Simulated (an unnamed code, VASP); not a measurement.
**Two plane-wave programs on FeO**

INCAR

```
SYSTEM = FeO
ALGO = Normal
EDIFF = 1E-6
ENCUT = 700
GGA = PE
GGA_COMPAT = .FALSE.
ISIF = 2
ISMEAR = -1
ISPIN = 2
LASPH = .TRUE.
LCHARG = .FALSE.
LMAXMIX = 4
LORBIT = 11
LREAL = .FALSE.
LWAVE = .FALSE.
MAGMOM = 3 0
NBANDS = 22
NELM = 200
PREC = Accurate
SIGMA = 0.05
```

File KPOINTS:

```
k-points
0
G
  19 19 19
  0 0 0
```

Contents of POSCAR:

```
FeO
1.0
    0.0000000000      2.1554000000      2.1554000000
    2.1554000000      0.0000000000      2.1554000000
    2.1554000000      2.1554000000      0.0000000000
Fe O
1 1
Direct
    0.0000000000      0.0000000000      0.0000000000
    0.5000000000      0.5000000000      0.5000000000
```

File input.yaml:

```yaml
crystal:
  lattice:
    - [0.0, 2.1554, 2.1554]
    - [2.1554, 0.0, 2.1554]
    - [2.1554, 2.1554, 0.0]
  atoms:
    - { symbol: Fe, position: [0.0, 0.0, 0.0], spin: 3.0 }
    - { symbol: O, position: [0.5, 0.5, 0.5] }
hamiltonian:
  xc: pbe
  pseudopotentials: { kind: paw }
magnetization:
  spin_polarized: true
kpoints:
  mp_grid: { grid: [19, 19, 19] }
scf:
  occupations: { method: fermi_dirac, width: 0.05 }
output:
  forces: true
  stress: true
  eigenvalues: true
```

Alike in both runs: task single point; functional PBE; k mesh 19 × 19 × 19; occupations fermi-dirac, width 0.05 eV; collinear spin.

```csv
,VASP,unnamed code
version,VASP 6.6.1,unnamed code
potentials or method,"VASP PAW PBE potentials, release 64 (Fe_sv, O)",unnamed-code PAW
plane-wave cutoff (eV),700,420
valence electrons in the cell,22,22
```

|  | VASP | unnamed code | unnamed code less VASP |
| --- | --- | --- | --- |
| gap on the k mesh at the Fermi level (eV) | none | none | - |
| pressure (GPa) | -1.4 | -0.2 | +1.12 |
| net moment per atom (μB) | 2.00 | 2.00 | 0.000 |
| size of the moment on the site where the two differ most (μB) | 3.48 | 3.45 | -0.029 |

Site moments also hang on the region over which each program counts them. A gap of «none» marks a metal or a gap that the smearing closes.

Time and hardware:

|  | VASP | unnamed code |
| --- | --- | --- |
| wall time | not given | 7.3 s |
| run on | 1 core | 2 threads |
| processor | Intel Xeon Platinum 8488C (Sapphire Rapids) | Arm Neoverse V1 |
| launch command | `mpirun -np 1 vasp_std > vasp.out` | `dft run input.yaml --threads 2 --pin off --max-ram 5120MiB --backend cpu --events-out ev --progress --plain --runs-dir out` |

Each run was timed once on a host shared with other jobs, which can slow it. A time includes anything else that the run computed. The unnamed code was a development build.
